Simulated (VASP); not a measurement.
SiF2, 3 atoms in the cell. It takes space group P6/mmm (No. 191, hexagonal). Conventional cell: a = 2.775 Å, b = 2.775 Å, c = 6.224 Å, α = 90.00°, β = 90.00°, γ = 120.00°. Si (site symmetry 6/mmm) has 2 F at 1.61 Å within 2.1 Å. F (site symmetry 6mm) has 1 Si at 1.61 Å within 2.1 Å. The cell was generated, and may not be a known phase.

| Property | Result |
| --- | --- |
| Program | VASP 6.6.1 |
| Task | single point |
| Functional | PBE |
| Potentials or basis | VASP PAW PBE potentials, release 64 (Si, F) |
| Cutoff | 600 eV |
| k mesh | 6 × 6 × 4 |
| Occupations | gaussian, width 0.1 eV |
| Spin | collinear spin |
| Starting moments | [0.0, 1.0, 1.0] μB |
| Dipole correction | no |
| Further INCAR settings | ALGO = Normal; EDIFF = 1e-06; NBANDS = 20 |

Potentials or basis: VASP PAW PBE potentials, release 64 (Si, F).

Launch:

```bash
$ cat potpaw_PBE.64/Si/POTCAR potpaw_PBE.64/F/POTCAR > POTCAR
$ mpirun -np 1 vasp_std > vasp.out
```

Hardware: 1 thread of Intel Xeon 8481C, with other jobs on the host.

Problem. Estimate the wall time of this run.

Solution. It took 50 s on 1 thread of Intel Xeon 8481C (shared host), peak memory 0.19 GiB. Counts: scf iterations 16, k points 21.
